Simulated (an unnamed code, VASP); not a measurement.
## Two plane-wave programs on CoNiO2

File INCAR:

```
  ALGO = Normal
  EDIFF = 1E-7
  ENCUT = 520
  GGA = PS
  ISIF = 2
  ISMEAR = -1
  ISPIN = 2
  LASPH = True
  LCHARG = False
  LMAXMIX = 4
  LORBIT = 11
  LREAL = False
  LWAVE = False
  MAGMOM = 1 2 0 0
  NBANDS = 28
  NELM = 150
  PREC = Accurate
  SIGMA = 0.05
```

The input KPOINTS:

```
k-points
0
Gamma
  9 9 6
```

POSCAR

```
CoNiO2
1.0
    2.9527987338      0.0000000000      0.0000000000
    0.0000000000      2.9527987338      0.0000000000
    0.0000000000      0.0000000000      4.1360917330
Ni Co O
1 1 2
Direct
    0.0000000000      0.0000000000      0.0000000000
    0.5000000000      0.5000000000      0.5000000000
    0.0000000000      0.0000000000      0.5000000000
    0.5000000000      0.5000000000      0.0000000000
```

Contents of input.yaml:

```yaml
crystal:
  lattice:
    - [2.9527987338, 0.0, 0.0]
    - [0.0, 2.9527987338, 0.0]
    - [0.0, 0.0, 4.136091733]
  atoms:
    - { symbol: Ni, position: [0.0, 0.0, 0.0], spin: 1.0 }
    - { symbol: Co, position: [0.5, 0.5, 0.5], spin: 2.0 }
    - { symbol: O, position: [0.0, 0.0, 0.5] }
    - { symbol: O, position: [0.5, 0.5, 0.0] }
hamiltonian:
  xc: pbesol
  pseudopotentials: { kind: paw }
magnetization:
  spin_polarized: true
kpoints:
  mp_grid: { grid: [9, 9, 6] }
scf:
  occupations: { method: fermi_dirac, width: 0.05 }
output:
  forces: true
  stress: true
  eigenvalues: true
  write_density: true
  write_potential: true
  elf: true
  volumetric_format: npy
```

Alike in both runs: task single point; functional PBEsol; k mesh 9 × 9 × 6; occupations fermi-dirac, width 0.05 eV; collinear spin.

|  | VASP | unnamed code |
| --- | --- | --- |
| version | VASP 6.6.1 | unnamed code |
| potentials or method | VASP PAW PBE potentials, release 64 (Ni, Co, O) | unnamed-code PAW |
| plane-wave cutoff (eV) | 520 | 420 |
| valence electrons in the cell | 31 | 47 |

VASP gave:

| Quantity | Value |
| --- | --- |
| gap on the k mesh at the Fermi level (eV) | none |
| pressure (GPa) | -5.3 |
| traceless stress, the component that is largest in VASP (GPa) | 0.79 |
| net moment per atom (μB) | 0.84 |
| size of the moment on the site where the two differ most (μB) | 2.24 |

What did the unnamed code give for the same quantities?

gap on the k mesh at the Fermi level (eV): none; pressure (GPa): -4.8; traceless stress, the component that is largest in VASP (GPa): 0.99; net moment per atom (μB): 0.87; size of the moment on the site where the two differ most (μB): 2.19.

VASP's potentials were made for PBE, not for PBEsol. Site moments also hang on the region over which each program counts them. A gap of «none» marks a metal or a gap that the smearing closes. VASP's potentials hold 31 valence electrons a cell and the unnamed code's 47, so a difference there can come from the potentials and not from the codes.

Cost of the runs:

|  | VASP | unnamed code |
| --- | --- | --- |
| wall time | not given | 15 s |
| run on | 1 core | 1 thread |
| processor | Intel Xeon Platinum 8488C (Sapphire Rapids) | Intel Xeon at 2.3 GHz |
| launch command | `mpirun -np 1 vasp_std > vasp.out` | `dft run input.yaml --threads 1 --pin off --max-ram 3584MiB --backend cpu --events-out ev --progress --plain --runs-dir out` |

Each run was timed once on a host shared with other jobs, which can slow it. A run may also have computed things that aren't shown. The unnamed code was a development build. These times show the scale of the cost.
